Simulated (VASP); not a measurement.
# Rh in VASP: single point with PBE

Aim: the single point of Rh with PBE.

All numbers are computed with VASP 6.6.1; they aren't measurements. Logs are shortened: lines on timing, memory, paths and dates and some standing lists are left out, and cuts for length are marked.

**1. The cell of the first run**

The cell holds a slab with vacuum, 4 atoms: a = 2.720 Å, b = 2.720 Å, c = 27.829 Å, α = 90.00°, β = 90.00°, γ = 120.00°.

**2. Single point, PBE**

The input, INCAR:

```
  PREC = Accurate
  ENCUT = 400
  EDIFF = 1E-6
  ISMEAR = 1
  SIGMA = 0.1
  LREAL = False
  LASPH = True
  NELM = 120
  ALGO = Normal
  ISIF = 2
  LWAVE = False
  LCHARG = False
  LDIPOL = True
  IDIPOL = 3
  DIPOL = 0.5 0.5 0.651
  GGA = PE
  NBANDS = 38
  GGA_COMPAT = False
  NELMDL = -8
```

The input, KPOINTS:

```
Automatic mesh
0
Gamma
  15 15 1
```

The input, POSCAR:

```
Rh
1.0
    2.7197522748      0.0000000000      0.0000000000
   -1.3598761374      2.3553745620      0.0000000000
    0.0000000000      0.0000000000     27.8288252951
Rh
4
Direct
    0.6666666667      0.3333333333      0.5320428818
    0.3333333333      0.6666666667      0.6116808972
    0.0000000000      1.0000000000      0.6906267286
    0.6666666667      0.3333333333      0.7681184246
```

Potentials or basis: VASP PAW PBE potentials, release 64 (Rh_pv).

Command:

```sh
cat potpaw_PBE.64/Rh_pv/POTCAR > POTCAR
mpirun -np 1 vasp_std > vasp.out
```

OUTCAR:

```text
PREC = Accurate
   ENCUT = 400
   EDIFF = 1E-6
   ISMEAR = 1
   LREAL = False
   LASPH = True
   NELM = 120
   ISIF = 2
   GGA = PE
   NELMDL = -8

 ion  position               nearest neighbor table
   1  0.667  0.333  0.532-   2 2.72   2 2.72   2 2.72
   2  0.333  0.667  0.612-   3 2.70   3 2.70   3 2.70   1 2.72   1 2.72   1 2.72
   3  0.000  0.000  0.691-   4 2.67   4 2.67   4 2.67   2 2.70   2 2.70   2 2.70
   4  0.667  0.333  0.768-   3 2.67   3 2.67   3 2.67

  LATTYP: Found a hexagonal cell.
 ALAT       =     2.7197522748
 C/A-ratio  =    10.2321176649

  Lattice vectors:

 A1 = (   2.7197522748,   0.0000000000,   0.0000000000)
 A2 = (  -1.3598761374,   2.3553745620,   0.0000000000)
 A3 = (   0.0000000000,   0.0000000000,  27.8288252951)

Analysis of symmetry for initial positions (statically):
=====================================================================
 Subroutine PRICEL returns:
 Original cell was already a primitive cell.

 Routine SETGRP: Setting up the symmetry group for a
 hexagonal supercell.

 Subroutine GETGRP returns: Found  6 space group operations
 (whereof  6 operations were pure point group operations)
 out of a pool of 24 trial point group operations.

The static configuration has the point symmetry C_3v.

Analysis of symmetry for dynamics (positions and initial velocities):
=====================================================================
 Subroutine PRICEL returns:
 Original cell was already a primitive cell.

 Routine SETGRP: Setting up the symmetry group for a
 hexagonal supercell.

 Subroutine GETGRP returns: Found  6 space group operations
 (whereof  6 operations were pure point group operations)
 out of a pool of 24 trial point group operations.

The dynamic configuration has the point symmetry C_3v.

 Subroutine INISYM returns: Found  6 space group operations
 (whereof  6 operations are pure point group operations),
 and found     1 'primitive' translations

----------------------------------------------------------------------------------------

                                     Primitive cell

  volume of cell :     178.2724

  direct lattice vectors                    reciprocal lattice vectors
     2.719752275  0.000000000  0.000000000     0.367680545  0.212280462  0.000000000
    -1.359876137  2.355374562  0.000000000     0.000000000  0.424560924  0.000000000
     0.000000000  0.000000000 27.828825295     0.000000000  0.000000000  0.035933964

  length of vectors
     2.719752275  2.719752275 27.828825295     0.424560924  0.424560924  0.035933964

  position of ions in fractional coordinates (direct lattice)
     0.666666667  0.333333333  0.532042882
     0.333333333  0.666666667  0.611680897
     0.000000000  0.000000000  0.690626729
     0.666666667  0.333333333  0.768118425

  ion indices of the primitive-cell ions
   primitive index   ion index
                 1           1
                 2           2
                 3           3
                 4           4

----------------------------------------------------------------------------------------

 KPOINTS: Automatic mesh

Automatic generation of k-mesh.
 Grid dimensions read from file:
 generate k-points for:   15   15    1

 Generating k-lattice:

  Cartesian coordinates                     Fractional coordinates (reciprocal lattice)
     0.024512036  0.014152031  0.000000000     0.066666667  0.000000000  0.000000000
     0.000000000  0.028304062  0.000000000     0.000000000  0.066666667  0.000000000
     0.000000000  0.000000000  0.035933964     0.000000000  0.000000000  1.000000000

  Length of vectors
     0.028304062  0.028304062  0.035933964

  Shift w.r.t. Gamma in fractional coordinates (k-lattice)
     0.000000000  0.000000000  0.000000000

 Subroutine IBZKPT returns following result:
 ===========================================

 Found     27 irreducible k-points:

 Following reciprocal coordinates:
            Coordinates               Weight
  0.000000  0.000000  0.000000      1.000000
  0.066667  0.000000  0.000000      6.000000
  0.133333 -0.000000  0.000000      6.000000
  0.200000 -0.000000  0.000000      6.000000
  0.266667 -0.000000  0.000000      6.000000
  0.333333 -0.000000  0.000000      6.000000
[... 16 lines left out ...]
  0.333333  0.200000  0.000000     12.000000
  0.400000  0.200000  0.000000      6.000000
 [... further k-points ...]
   k-points           NKPTS =     27   k-points in BZ     NKDIM =     27   number of bands    NBANDS=     38
   number of dos      NEDOS =    301   number of ions     NIONS =      4
   total plane-waves  NPLWV =  62208
   dimension x,y,z NGX =    18 NGY =   18 NGZ =  192
   dimension x,y,z NGXF=    36 NGYF=   36 NGZF=  384
   ions per type =               4
   NGX,Y,Z   is equivalent  to a cutoff of  11.00, 11.00, 11.47 a.u.
   NGXF,Y,Z  is equivalent  to a cutoff of  22.01, 22.01, 22.94 a.u.
 SYSTEM =  unknown system
   PREC   = accura    normal or accurate (medium, high low for compatibility)
   ISTART =      0    job   : 0-new  1-cont  2-samecut
   ICHARG =      2    charge: 1-file 2-atom 10-const
   ISPIN  =      1    spin polarized calculation?
   LNONCOLLINEAR =      F non collinear calculations
   LSORBIT =      F    spin-orbit coupling
   LASPH  =      T    aspherical Exc in radial PAW
   ENCUT  =  400.0 eV  29.40 Ry    5.42 a.u.   4.44  4.44 45.38*2*pi/ulx,y,z
   NELM   =    120;   NELMIN=  2; NELMDL= -8     # of ELM steps
   EDIFF  = 0.1E-05   stopping-criterion for ELM
   LREAL  =      F    real-space projection
   EDIFFG = 0.1E-04   stopping-criterion for IOM
   NSW    =      0    number of steps for IOM
   IBRION =     -1    ionic relax: 0-MD 1-quasi-New 2-CG
   NFREE  =      0    steps in history (QN), initial steepest desc. (CG)
   ISIF   =      2    stress and relaxation
   ISYM   =      2    0-nonsym 1-usesym 2-fastsym
   POTIM  = 0.5000    time-step for ionic-motion
   TEBEG  =    0.0;   TEEND  =   0.0 temperature during run
   PSTRESS=    0.0 pullay stress
   NELECT =      60.0000    total number of electrons
   NUPDOWN=      -1.0000    fix difference up-down
   EMIN   =  10.00;   EMAX   =-10.00  energy-range for DOS
   EFERMI =   0.00;   METHOD = LEGACY
   ISMEAR =     1;   SIGMA  =   0.10  broadening in eV -4-tet -1-fermi 0-gaus
   EFERMI_NEDOS =   21; number of points for ismear=-14 and -15
   IALGO  =     38    algorithm
   IMIX   =      4    mixing-type and parameters
     AMIX     =   0.40;   BMIX     =  1.00
     AMIX_MAG =   1.60;   BMIX_MAG =  1.00
  volume/ion in A,a.u.               =      44.57       300.76
  Fermi-wavevector in a.u.,A,eV,Ry     =   1.138756  2.151936 17.643549  1.296764
  Thomas-Fermi vector in A             =   2.275460
   LORBIT       =      0    0 simple, 1 ext, 2 COOP (PROOUT), +10 PAW based schemes
   GGA     = PE    functional components
   LHFCALC =     F    Hartree Fock is set to
   AEXX    =    0.0000 exact exchange contribution
   IVDW    =     0    specifies the selected vdW correction
   LEPSILON=     F    determine dielectric tensor
   LRPA    =     F    only Hartree local field effects (RPA)
 non-spin polarized calculation
 Methfessel and Paxton  Order N= 1 SIGMA  =   0.10
  energy-cutoff  :      400.00
  volume of cell :      178.27
 maximum number of plane-waves:      3309
 NGX is ok and might be reduce to    18

 dipolmoment           0.000000      0.000000      0.001808 electrons x Angstroem

 number of electron      59.9999986 magnetization

 dipolmoment           0.000000      0.000000     -0.000906 electrons x Angstroem

 Free energy of the ion-electron system (eV)
  ---------------------------------------------------
  ext. energy  EPLUGINS =         0.00000000
  ---------------------------------------------------
  free energy    TOTEN  =       -27.37934692 eV

  energy without entropy =      -27.38181640  energy(sigma->0) =      -27.38017008

 E-fermi :   0.1383     XC(G=0):  -5.0932

 val. band max:        0.1327895691   @ k =   0.3333  -0.0000   0.0000
 cond. band min:       0.1513929317   @ k =   0.3333  -0.0000   0.0000
 fundamental gap:      0.0186033626
 Fermi energy:         0.1383488704

 k-point     1 :       0.0000    0.0000    0.0000
  band No.  band energies     occupation
      1     -46.8891      2.00000
      2     -46.5538      2.00000
      3     -46.3819      2.00000
      4     -46.3819      2.00000
      5     -46.3099      2.00000
      6     -46.3099      2.00000
[... 30 lines left out ...]
     37       1.2618     -0.00000
     38       5.0671      0.00000

 k-point     2 :       0.0667    0.0000    0.0000
  band No.  band energies     occupation
      1     -46.8828      2.00000
      2     -46.5567      2.00000
      3     -46.4006      2.00000
      4     -46.3879      2.00000
      5     -46.3326      2.00000
      6     -46.3147      2.00000
[... 30 lines left out ...]
     37       2.0598     -0.00000
     38       5.1949      0.00000

 k-point     3 :       0.1333   -0.0000    0.0000
  band No.  band energies     occupation
      1     -46.8649      2.00000
      2     -46.5709      2.00000
      3     -46.4483      2.00000
      4     -46.4046      2.00000
      5     -46.3936      2.00000
      6     -46.3280      2.00000
[... 30 lines left out ...]
     37       3.2012      0.00000
     38       5.5774      0.00000

 k-point     4 :       0.2000   -0.0000    0.0000
  band No.  band energies     occupation
      1     -46.8394      2.00000
      2     -46.6177      2.00000
      3     -46.5046      2.00000
      4     -46.4687      2.00000
      5     -46.4290      2.00000
      6     -46.3477      2.00000
[... 30 lines left out ...]
     37       4.3720      0.00000
     38       6.1928      0.00000
[... 703 lines left out ...]
      4     -46.5746      2.00000
      5     -46.5257      2.00000
      6     -46.4841      2.00000
[... 30 lines left out ...]
     37       8.2029      0.00000
     38       9.2745      0.00000

 k-point    23 :       0.3333    0.2000    0.0000
  band No.  band energies     occupation
      1     -46.8449      2.00000
      2     -46.8073      2.00000
      3     -46.6674      2.00000
      4     -46.6140      2.00000
      5     -46.5336      2.00000
      6     -46.5103      2.00000
[... 30 lines left out ...]
     37       8.4075      0.00000
     38       8.7547      0.00000

 k-point    24 :       0.4000    0.2000    0.0000
  band No.  band energies     occupation
      1     -46.8550      2.00000
      2     -46.8125      2.00000
      3     -46.6602      2.00000
      4     -46.6331      2.00000
      5     -46.5307      2.00000
      6     -46.5250      2.00000
[... 30 lines left out ...]
     37       8.2556      0.00000
     38       8.3305      0.00000

 [... further k-points ...]

------------------------ aborting loop because EDIFF is reached ----------------------------------------

 vacuum level on the upper side and lower side of the slab       (xc-potential included)        -0.175        -0.148

  FORCE on cell =-STRESS in cart. coord.  units (eV):
  Direction    XX          YY          ZZ          XY          YZ          ZX
  --------------------------------------------------------------------------------------
  -------------------------------------------------------------------------------------
  Total       -3.6109120     -3.6109120     -1.5391031      0.0000000      0.0000000      0.0000000
  in kB      -32.4521362    -32.4521362    -13.8322900      0.0000000      0.0000000      0.0000000
  external PRESSURE =     -26.2455208 kB  Pullay stress =       0.0000000 kB

 VOLUME and BASIS-vectors are now :
 -----------------------------------------------------------------------------
  energy-cutoff  :      400.00
  volume of cell :      178.27
      direct lattice vectors                 reciprocal lattice vectors
     2.719752275  0.000000000  0.000000000     0.367680545  0.212280462  0.000000000
    -1.359876137  2.355374562  0.000000000     0.000000000  0.424560924  0.000000000
     0.000000000  0.000000000 27.828825295     0.000000000  0.000000000  0.035933964

 POSITION                                       TOTAL-FORCE (eV/Angst)
 -----------------------------------------------------------------------------------
      1.35988      0.78512     14.80613        -0.000000      0.000000      0.317209
     -0.00000      1.57025     17.02236         0.000000     -0.000000     -0.039168
      0.00000      0.00000     19.21933        -0.000000     -0.000000     -0.403228
      1.35988      0.78512     21.37583         0.000000      0.000000      0.125187
 -----------------------------------------------------------------------------------
    total drift:                               -0.000000     -0.000000     -0.000243

  FREE ENERGIE OF THE ION-ELECTRON SYSTEM (eV)
  ---------------------------------------------------
  free  energy   TOTEN  =       -27.3793469234 eV

  energy  without entropy=      -27.3818164030  energy(sigma->0) =      -27.38017008

 vacuum level on the upper side and lower side of the slab         5.083         5.110
```

Run time: 4.4 min. Hardware: 1 thread of Intel Xeon 8481C, shared host; peak memory 0.28 GiB.

Results:

```yaml
Free_energy: -27.3793 eV
Largest_force: 0.403 eV/Å
Band_gap_on_the_k_mesh: zero (bands 30 and 31 overlap by 1.46 eV)
```

Forces on the atoms (eV/Å):
```
Rh   0.000  0.000  0.317
Rh   0.000  0.000 -0.039
Rh   0.000  0.000 -0.403
Rh   0.000  0.000  0.125
```

Levels at points of the mesh, in eV from the Fermi level:
| k point | band 27 | band 28 | band 29 | band 30 | band 31 | band 32 |
| --- | --- | --- | --- | --- | --- | --- |
| (0.00, 0.00, 0.00) | -1.86 | -1.02 | -1.02 | -0.75 | -0.75 | -0.03 |
